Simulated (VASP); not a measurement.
# Al3GaN4 (Cmc2_1) in VASP: notebook

Al3GaN4 is run at these levels: PBEsol, r2SCAN; tasks: relaxation of cell and atoms, single point.

Everything below comes from runs of VASP 6.6.1. Logs are shortened: lines on timing, memory, paths and dates and some standing lists are left out, and cuts for length are marked.

## (1) The cell of the first run

The structure is orthorhombic, space group Cmc2_1 (No. 36). The conventional cell has a = 6.236 Å, b = 10.801 Å, c = 5.065 Å, α = 90.00°, β = 90.00°, γ = 90.00°. Within 2.5 Å of Al (site symmetry 1) lie 4 N at 1.90 to 1.91 Å. Within 2.5 Å of Al (site symmetry m) lie 4 N at 1.90 to 1.91 Å. Within 2.5 Å of Ga (site symmetry m) lie 4 N at 1.90 to 1.91 Å. N (site symmetry 1) has 3 Al at 1.90 to 1.91 Å and 1 Ga at 1.91 Å within 2.5 Å. N (site symmetry m) has 4 Al at 1.90 to 1.91 Å within 2.5 Å. N (site symmetry m) has 2 Ga at 1.90 to 1.91 Å and 2 Al at 1.91 Å within 2.5 Å.

## (2) Relaxation of cell and atoms, PBEsol

Contents of INCAR:

```
PREC = Accurate
ENCUT = 600
EDIFF = 1E-7
ISMEAR = 0
SIGMA = 0.1
LREAL = False
LASPH = True
NELM = 120
ALGO = Normal
ISIF = 3
LWAVE = False
LCHARG = False
GGA = PS
IBRION = 2
NSW = 100
EDIFFG = -0.05
GGA_COMPAT = False
NELMIN = 4
```

Contents of KPOINTS:

```
regular mesh
0
Gamma
  4 6 6
```

Contents of POSCAR:

```
Al3GaN4
1.0
    0.0000000000      0.0000000000     -5.0652319200
    3.1179708700      5.4004839600      0.0000000000
    3.1179708700     -5.4004839600      0.0000000000
Al Ga N
6 2 8
Direct
    0.0000000000      0.1666666700      0.3333333300
    0.0000000000      0.1666666700      0.8333333300
    0.0000000000      0.6666666700      0.3333333300
    0.5000000000      0.3333333300      0.6666666700
    0.5000000000      0.3333333300      0.1666666700
    0.5000000000      0.8333333300      0.6666666700
    0.0000000000      0.6666666700      0.8333333300
    0.5000000000      0.8333333300      0.1666666700
    0.6250000000      0.1666666700      0.3333333300
    0.6250000000      0.1666666700      0.8333333300
    0.6250000000      0.6666666700      0.3333333300
    0.6250000000      0.6666666700      0.8333333300
    0.1250000000      0.3333333300      0.6666666700
    0.1250000000      0.3333333300      0.1666666700
    0.1250000000      0.8333333300      0.6666666700
    0.1250000000      0.8333333300      0.1666666700
```

Potentials or basis: VASP PAW PBE potentials, release 64 (Al, Ga_d, N).

Command:

```sh
> cat potpaw_PBE.64/Al/POTCAR potpaw_PBE.64/Ga_d/POTCAR potpaw_PBE.64/N/POTCAR > POTCAR
> mpirun -np 1 vasp_std > vasp.out
```

OUTCAR:

```text
PREC = Accurate
   ENCUT = 600
   EDIFF = 1E-7
   ISMEAR = 0
   LREAL = False
   LASPH = True
   NELM = 120
   ISIF = 3
   GGA = PS
   IBRION = 2
   NSW = 100
   EDIFFG = -0.05
   NELMIN = 4

 ion  position               nearest neighbor table
   1  0.000  0.167  0.333-   9 1.90  14 1.91  13 1.91  16 1.91   5 3.11   5 3.11   8 3.11   4 3.11
                             4 3.11   8 3.11   3 3.12   3 3.12   2 3.12   2 3.12   7 3.12   7 3.12
   2  0.000  0.167  0.833-  10 1.90  13 1.91  14 1.91  15 1.91   4 3.11   4 3.11   6 3.11   5 3.11
                             5 3.11   6 3.11   7 3.12   1 3.12   7 3.12   1 3.12   3 3.12   3 3.12
   3  0.000  0.667  0.333-  11 1.90  16 1.91  15 1.91  14 1.91   8 3.11   8 3.11   5 3.11   5 3.11
                             6 3.11   6 3.11   1 3.12   7 3.12   1 3.12   7 3.12   2 3.12   2 3.12
   4  0.500  0.333  0.667-  13 1.90  10 1.91  12 1.91   9 1.91   2 3.11   2 3.11   7 3.11   1 3.11
                             1 3.11   7 3.11   6 3.12   6 3.12   5 3.12   5 3.12   8 3.12   8 3.12
   5  0.500  0.333  0.167-  14 1.90   9 1.91  11 1.91  10 1.91   1 3.11   1 3.11   3 3.11   2 3.11
                             2 3.11   3 3.11   8 3.12   4 3.12   8 3.12   4 3.12   6 3.12   6 3.12
   6  0.500  0.833  0.667-  15 1.90  12 1.91  10 1.91  11 1.91   7 3.11   7 3.11   2 3.11   2 3.11
                             3 3.11   3 3.11   4 3.12   4 3.12   8 3.12   8 3.12   5 3.12   5 3.12
   7  0.000  0.667  0.833-  12 1.90  15 1.91  13 1.91  16 1.91   6 3.11   6 3.11   4 3.11   4 3.11
                             3 3.12   2 3.12   2 3.12   3 3.12   1 3.12   1 3.12
   8  0.500  0.833  0.167-  16 1.90  11 1.91  12 1.91   9 1.91   3 3.11   3 3.11   1 3.11   1 3.11
                             6 3.12   5 3.12   5 3.12   6 3.12   4 3.12   4 3.12
   9  0.625  0.167  0.333-   1 1.90   5 1.91   4 1.91   8 1.91
  10  0.625  0.167  0.833-   2 1.90   4 1.91   5 1.91   6 1.91
  11  0.625  0.667  0.333-   3 1.90   8 1.91   6 1.91   5 1.91
  12  0.625  0.667  0.833-   7 1.90   6 1.91   4 1.91   8 1.91
  13  0.125  0.333  0.667-   4 1.90   2 1.91   1 1.91   7 1.91
  14  0.125  0.333  0.167-   5 1.90   1 1.91   3 1.91   2 1.91
  15  0.125  0.833  0.667-   6 1.90   7 1.91   2 1.91   3 1.91
  16  0.125  0.833  0.167-   8 1.90   3 1.91   7 1.91   1 1.91

  LATTYP: Found a hexagonal cell.
 ALAT       =     6.2359417371
 C/A-ratio  =     0.8122641509

  Lattice vectors:

 A1 = (   3.1179708700,   5.4004839600,   0.0000000000)
 A2 = (   3.1179708700,  -5.4004839600,   0.0000000000)
 A3 = (   0.0000000000,   0.0000000000,  -5.0652319200)

Analysis of symmetry for initial positions (statically):
=====================================================================
 Subroutine PRICEL returns:
 Original cell was already a primitive cell.

 Routine SETGRP: Setting up the symmetry group for a
 hexagonal supercell.

 Subroutine GETGRP returns: Found  4 space group operations
 (whereof  1 operations were pure point group operations)
 out of a pool of 24 trial point group operations.

The static configuration has the point symmetry C_1 .
 The point group associated with its full space group is C_2v.

Analysis of symmetry for dynamics (positions and initial velocities):
=====================================================================
 Subroutine PRICEL returns:
 Original cell was already a primitive cell.

 Routine SETGRP: Setting up the symmetry group for a
 hexagonal supercell.

 Subroutine GETGRP returns: Found  4 space group operations
 (whereof  1 operations were pure point group operations)
 out of a pool of 24 trial point group operations.

The dynamic configuration has the point symmetry C_1 .
 The point group associated with its full space group is C_2v.

 Subroutine INISYM returns: Found  4 space group operations
 (whereof  1 operations are pure point group operations),
 and found     1 'primitive' translations

----------------------------------------------------------------------------------------

                                     Primitive cell

[... 42 lines left out ...]
   POTIM  = 0.5000    time-step for ionic-motion
   TEBEG  =    0.0;   TEEND  =   0.0 temperature during run
   PSTRESS=    0.0 pullay stress
   NELECT =      84.0000    total number of electrons
   NUPDOWN=      -1.0000    fix difference up-down
   EMIN   =  10.00;   EMAX   =-10.00  energy-range for DOS
   EFERMI =   0.00;   METHOD = LEGACY
   ISMEAR =     0;   SIGMA  =   0.10  broadening in eV -4-tet -1-fermi 0-gaus
   EFERMI_NEDOS =   21; number of points for ismear=-14 and -15
   IALGO  =     38    algorithm
   IMIX   =      4    mixing-type and parameters
     AMIX     =   0.40;   BMIX     =  1.00
     AMIX_MAG =   1.60;   BMIX_MAG =  1.00
  volume/ion in A,a.u.               =      10.66        71.95
  Fermi-wavevector in a.u.,A,eV,Ry     =   1.292776  2.442992 22.739001  1.671269
  Thomas-Fermi vector in A             =   2.424463
   LORBIT       =      0    0 simple, 1 ext, 2 COOP (PROOUT), +10 PAW based schemes
   GGA     = PS    functional components
   LHFCALC =     F    Hartree Fock is set to
   AEXX    =    0.0000 exact exchange contribution
   IVDW    =     0    specifies the selected vdW correction
   LEPSILON=     F    determine dielectric tensor
   LRPA    =     F    only Hartree local field effects (RPA)
 conjugate gradient relaxation of ions
 non-spin polarized calculation
 Gauss-broadening in eV      SIGMA  =   0.10
  energy-cutoff  :      600.00
  volume of cell :      170.58
 maximum number of plane-waves:      5768
   NGX = 21   NGY = 25   NGZ = 25

--------------------------------------- Ionic step        1  -------------------------------------------

 number of electron      84.0000006 magnetization

 Free energy of the ion-electron system (eV)
  ---------------------------------------------------
  ext. energy  EPLUGINS =         0.00000000
  ---------------------------------------------------
  free energy    TOTEN  =      -120.00003390 eV

  energy without entropy =     -120.00003390  energy(sigma->0) =     -120.00003390

------------------------ aborting loop because EDIFF is reached ----------------------------------------

  FORCE on cell =-STRESS in cart. coord.  units (eV):
  Direction    XX          YY          ZZ          XY          YZ          ZX
  --------------------------------------------------------------------------------------
  -------------------------------------------------------------------------------------
  Total        0.6949464      0.7387348      0.6895200      0.0379218      0.0000000      0.0000000
  in kB        6.5272137      6.9384913      6.4762471      0.3561769      0.0000000      0.0000000
  external PRESSURE =       6.6473174 kB  Pullay stress =       0.0000000 kB
[... 237 lines left out ...]
--------------------------------------- Ionic step        6  -------------------------------------------

 number of electron      84.0000003 magnetization

 Free energy of the ion-electron system (eV)
  ---------------------------------------------------
  ext. energy  EPLUGINS =         0.00000000
  ---------------------------------------------------
  free energy    TOTEN  =      -120.16031201 eV

  energy without entropy =     -120.16031201  energy(sigma->0) =     -120.16031201

 E-fermi :   6.2046     XC(G=0): -11.3246

 val. band max:        5.7691047619   @ k =   0.0000   0.0000   0.0000
 cond. band min:       9.2908679825   @ k =   0.0000   0.0000   0.0000
 fundamental gap:      3.5217632207
 Fermi energy:         6.2046132273

 k-point     1 :       0.0000    0.0000    0.0000
  band No.  band energies     occupation
      1      -9.5544      2.00000
      2      -8.3735      2.00000
      3      -8.1814      2.00000
      4      -8.1355      2.00000
      5      -7.9211      2.00000
      6      -7.7483      2.00000
[... 1285 lines left out ...]
     50      12.7256      0.00000
     51      13.6807      0.00000

 [... further k-points ...]

------------------------ aborting loop because EDIFF is reached ----------------------------------------

  FORCE on cell =-STRESS in cart. coord.  units (eV):
  Direction    XX          YY          ZZ          XY          YZ          ZX
  --------------------------------------------------------------------------------------
  -------------------------------------------------------------------------------------
  Total        0.0121042      0.0244356     -0.2836532      0.0106793      0.0000000      0.0000000
  in kB        0.1134568      0.2290424     -2.6587734      0.1001001      0.0000000      0.0000000
  external PRESSURE =      -0.7720914 kB  Pullay stress =       0.0000000 kB
[... 31 lines left out ...]
  FREE ENERGIE OF THE ION-ELECTRON SYSTEM (eV)
  ---------------------------------------------------
  free  energy   TOTEN  =      -120.1603120056 eV

  energy  without entropy=     -120.1603120056  energy(sigma->0) =     -120.16031201

 reached required accuracy - stopping structural energy minimisation
```

Run time: 33 min. Hardware: 1 thread of Intel Xeon Platinum 8488C (Sapphire Rapids), shared host; peak memory 0.53 GiB.

Results:

* Free energy: -120.1603 eV
* Relaxed volume: 10.68 Å³/atom
* Relaxed cell: a = 5.045 Å, b = 6.256 Å, c = 6.254 Å, α = 120.01°, β = 90.00°, γ = 90.00°
* Space group after relaxing (to 0.1 Å): Cmc2_1 (No. 36)
* Energy gained by relaxing: 10.0 meV/atom
* Ionic steps: 6
* Pressure after relaxing: -0.1 GPa
* Largest force after relaxing: 0.040 eV/Å
* Band gap on the k mesh: 3.52 eV

Forces on the atoms (eV/Å):
```
Al  -0.030 -0.011 -0.010
Al   0.006 -0.003 -0.016
Al  -0.005  0.032 -0.010
Al   0.030  0.011 -0.010
Al  -0.006  0.003 -0.016
Al   0.005 -0.032 -0.010
Ga   0.017 -0.010  0.035
Ga  -0.017  0.010  0.035
N    0.003 -0.003  0.000
N   -0.004  0.002 -0.009
N    0.004 -0.001  0.000
N    0.004 -0.002  0.010
N   -0.003  0.003  0.000
N    0.004 -0.002 -0.009
N   -0.004  0.001  0.000
N   -0.004  0.002  0.010
```

The path:
```tsv
step	energy change (eV)	largest force (eV/Å)	pressure (GPa)	volume (Å³)
1	0.0000	1.2482	0.66	170.58
2	-0.1393	0.3013	-0.84	171.68
3	-0.1432	0.2478	-0.67	171.52
4	-0.1581	0.0966	0.36	170.56
5	-0.1587	0.0950	0.19	170.72
6	-0.1603	0.0398	-0.08	170.93
```

Final structure:
```
Al Ga N
1.0
     0.00000    0.00000   -5.04514
     3.12800    5.41785    0.00000
     3.12606   -5.41673    0.00000
Al Ga N
6 2 8
Direct
  0.00248 0.16880 0.33400
  0.00238 0.16687 0.83374
  0.00248 0.66520 0.33400
  0.50248 0.33120 0.66600
  0.50238 0.33313 0.16626
  0.50248 0.83480 0.66600
  0.00222 0.66579 0.83158
  0.50222 0.83421 0.16842
  0.62590 0.17398 0.33661
  0.62363 0.16691 0.83382
  0.62590 0.66263 0.33661
  0.61501 0.66325 0.82649
  0.12590 0.32602 0.66339
  0.12363 0.33309 0.16618
  0.12590 0.83737 0.66339
  0.11501 0.83675 0.17351
```

Caveat: the PAW data sets were made with another functional, which shifts forces and pressure a little; the relaxation stopped at a loose force limit of 0.05 eV/Å, so its end isn't a converged minimum. A k mesh can miss the band edges.

## (3) Single point, PBEsol

This run uses another cell than the first one, of 10.69 Å³/atom.

Contents of INCAR:

```
ALGO = Normal
EDIFF = 1E-7
ENCUT = 520
GGA = PS
ISIF = 2
ISMEAR = 0
LASPH = True
LCHARG = False
LREAL = Auto
LWAVE = False
NBANDS = 56
NELM = 60
PREC = Accurate
SIGMA = 0.1
```

Contents of KPOINTS:

```
k-points
0
Gamma
  4 6 6
```

Contents of POSCAR:

```
Al3GaN4
1.0
    0.0000000000      0.0000000000     -5.0437841803
    3.1296172384      5.4206560652      0.0000000000
    3.1268875089     -5.4190800551      0.0000000000
Al Ga N
6 2 8
Direct
    0.0026657222      0.1685735832      0.3337921773
    0.0028947232      0.1668766102      0.8337532204
    0.0026657222      0.6652185940      0.3337921773
    0.5026657222      0.3314264168      0.6662078227
    0.5028947232      0.3331233898      0.1662467796
    0.5026657222      0.8347814060      0.6662078227
    0.0015564716      0.6656921314      0.8313842628
    0.5015564716      0.8343078686      0.1686157372
    0.6259004903      0.1740430254      0.3367338803
    0.6239859826      0.1668870211      0.8337740422
    0.6259004903      0.6626908549      0.3367338803
    0.6144303976      0.6633764452      0.8267528903
    0.1259004903      0.3259569746      0.6632661197
    0.1239859826      0.3331129789      0.1662259578
    0.1259004903      0.8373091451      0.6632661197
    0.1144303976      0.8366235548      0.1732471097
```

Potentials or basis: VASP PAW PBE potentials, release 64 (Al, Ga_d, N).

Command:

```sh
> cat potpaw_PBE.64/Al/POTCAR potpaw_PBE.64/Ga_d/POTCAR potpaw_PBE.64/N/POTCAR > POTCAR
> mpirun -np 1 vasp_std > vasp.out
```

It took 5.1 min on 1 thread of AMD EPYC 9R45 (Zen 5), shared host; peak memory 0.4 GiB.

The run converged. Its results:

```
Free energy            : -120.1497 eV
Pressure               : 0.0 GPa
Largest force          : 0.012 eV/Å
Band gap on the k mesh : 3.51 eV
```

Forces on the atoms (eV/Å):
```
Al  -0.006 -0.002  0.002
Al   0.000  0.000 -0.005
Al  -0.002  0.007  0.002
Al   0.006  0.002  0.002
Al   0.000  0.000 -0.005
Al   0.002 -0.007  0.002
Ga   0.008 -0.005  0.001
Ga  -0.008  0.005  0.001
N   -0.007 -0.004  0.003
N    0.001 -0.001  0.004
N    0.000  0.008  0.003
N    0.006 -0.003 -0.010
N    0.007  0.004  0.003
N   -0.001  0.001  0.004
N    0.000 -0.008  0.003
N   -0.006  0.003 -0.010
```

Levels at points of the mesh, in eV from the valence-band top:
```tsv
k point	band 39	band 40	band 41	band 42	band 43	band 44	band 45	band 46
(0.00, 0.00, 0.00)	-0.65	-0.08	-0.04	0.00	3.51	5.08	5.47	5.63
(0.50, 0.00, 0.00)	-0.46	-0.46	-0.45	-0.45	4.76	4.76	5.13	5.13
(0.00, 0.50, 0.00)	-0.55	-0.51	-0.41	-0.24	5.41	5.58	5.71	5.82
(0.50, 0.50, 0.00)	-1.02	-1.02	-0.90	-0.90	5.91	5.91	6.27	6.27
(0.00, 0.00, 0.50)	-0.52	-0.45	-0.44	-0.30	5.31	5.63	5.66	5.90
(0.50, 0.00, 0.50)	-1.00	-1.00	-0.93	-0.93	5.89	5.89	6.29	6.29
```

Caveat: the PAW data sets were made with another functional, which shifts forces and pressure a little.

## (4) Single point, r2SCAN

This run uses another cell than the first one, of 10.69 Å³/atom.

Contents of POSCAR:

```
Al3GaN4
1.0
    0.0000000000      0.0000000000     -5.0428576410
    3.1297944066      5.4209629296      0.0000000000
    3.1274710290     -5.4196215268      0.0000000000
Al Ga N
6 2 8
Direct
    0.0026689397      0.1685435367      0.3337797530
    0.0029215436      0.1668749131      0.8337498262
    0.0026689397      0.6652362163      0.3337797530
    0.5026689397      0.3314564633      0.6662202470
    0.5029215436      0.3331250869      0.1662501738
    0.5026689397      0.8347637837      0.6662202470
    0.0016329074      0.6657276886      0.8314553772
    0.5016329074      0.8342723114      0.1685446228
    0.6258497935      0.1740395463      0.3367463206
    0.6239314565      0.1668906717      0.8337813434
    0.6258497935      0.6627067743      0.3367463206
    0.6144766261      0.6633598092      0.8267196185
    0.1258497935      0.3259604537      0.6632536794
    0.1239314565      0.3331093283      0.1662186566
    0.1258497935      0.8372932257      0.6632536794
    0.1144766261      0.8366401908      0.1732803815
```

Contents of INCAR.step1:

```
SYSTEM = Al3GaN4
PREC = Accurate ; ENCUT = 520
ISMEAR = 0 ; SIGMA = 0.02
LREAL = Auto ; LASPH = .TRUE.
NELM = 60 ; NBANDS = 56
GGA = PE ; ALGO = Normal
EDIFF = 1E-4 ; LWAVE = .TRUE.
LCHARG = .FALSE.
```

Contents of INCAR.step2:

```
SYSTEM = Al3GaN4
PREC = Accurate ; ENCUT = 520
EDIFF = 1E-7 ; ISMEAR = 0
SIGMA = 0.02 ; LREAL = Auto
LASPH = .TRUE. ; NELM = 60
ALGO = Normal ; ISIF = 2
LWAVE = .FALSE. ; LCHARG = .FALSE.
METAGGA = R2SCAN ; LMIXTAU = .TRUE.
NBANDS = 56 ; ISTART = 1
```

Contents of KPOINTS:

```
regular mesh
0
G
  6 4 4
  0 0 0
```

Command:

```sh
> cat potpaw_PBE.64/Al/POTCAR potpaw_PBE.64/Ga_d/POTCAR potpaw_PBE.64/N/POTCAR > POTCAR
> cp INCAR.step1 INCAR
> mpirun -np 1 vasp_std > vasp.out
> cp INCAR.step2 INCAR
> mpirun -np 1 vasp_std > vasp.out
```

It took 13 min on 1 thread of AMD EPYC 9R45 (Zen 5), shared host; peak memory 0.38 GiB.

It converged, with:

```
Free energy            : -159.1385 eV
Pressure               : -0.9 GPa
Largest force          : 0.166 eV/Å
Band gap on the k mesh : 4.15 eV
```

Forces on the atoms (eV/Å):
```
Al  -0.006 -0.020  0.013
Al  -0.015  0.009 -0.008
Al   0.014  0.015  0.013
Al   0.006  0.020  0.013
Al   0.015 -0.009 -0.008
Al  -0.014 -0.015  0.013
Ga  -0.009  0.005 -0.005
Ga   0.009 -0.005 -0.005
N    0.110  0.063 -0.049
N    0.000  0.000 -0.007
N    0.000 -0.127 -0.049
N   -0.120  0.069  0.091
N   -0.110 -0.063 -0.049
N    0.000  0.000 -0.007
N    0.000  0.127 -0.049
N    0.120 -0.069  0.091
```

Stress tensor (GPa, compression positive):
```
-0.89 -0.01  0.00
-0.01 -0.89  0.00
 0.00  0.00 -0.77
```

Levels at points of the mesh, in eV from the valence-band top:
```
           k point  band 38  band 39  band 40  band 41  band 42  band 43  band 44  band 45  band 46  band 47
(0.00, 0.00, 0.00)    -0.72    -0.65    -0.08    -0.04     0.00     4.15     5.83     6.26     6.34     6.50
(0.50, 0.00, 0.00)    -1.28    -0.47    -0.47    -0.46    -0.46     5.48     5.48     5.87     5.87     5.89
(0.00, 0.50, 0.00)    -1.51    -0.56    -0.54    -0.39    -0.23     6.09     6.31     6.45     6.58     7.54
(0.50, 0.50, 0.00)    -1.17    -1.02    -1.02    -0.89    -0.89     6.63     6.63     7.06     7.06     7.22
(0.00, 0.00, 0.50)    -1.53    -0.53    -0.47    -0.43    -0.30     6.02     6.36     6.37     6.67     7.50
(0.50, 0.00, 0.50)    -1.12    -0.99    -0.99    -0.93    -0.93     6.61     6.61     7.06     7.06     7.25
```

Caveat: the PAW data sets were made with another functional, which shifts forces and pressure a little.

## (5) Summary

```tsv
task	level	cell	k mesh	cutoff (eV)	smearing	gap on the mesh (eV)	pressure (GPa)	largest force (eV/Å)
relaxation of cell and atoms	PBEsol	relaxed from a = 5.065, b = 6.236, c = 6.236 Å, angles 120.0, 90.0, 90.0°, 16 atoms, atomic positions A	4 × 6 × 6	600	gaussian 0.1 eV	3.52	-0.1	0.04
single point	PBEsol	a = 5.044, b = 6.259, c = 6.257 Å, angles 120.0, 90.0, 90.0°, 16 atoms, atomic positions B	4 × 6 × 6	520	gaussian 0.1 eV	3.51	0.0	0.01
single point	r2SCAN	a = 5.043, b = 6.260, c = 6.257 Å, angles 120.0, 90.0, 90.0°, 16 atoms, atomic positions C	6 × 4 × 4	520	gaussian 0.02 eV	4.15	-0.9	0.17
```

Alike in all rows: potentials or basis VASP PAW PBE potentials, release 64 (Al, Ga_d, N); no spin polarisation.

Caveats: the PAW data sets were made with another functional, which shifts forces and pressure a little; the relaxation stopped at a loose force limit of 0.05 eV/Å, so its end isn't a converged minimum (at least some runs).

Total energies depend on the potentials used, so only differences within one code and one set of settings carry meaning.
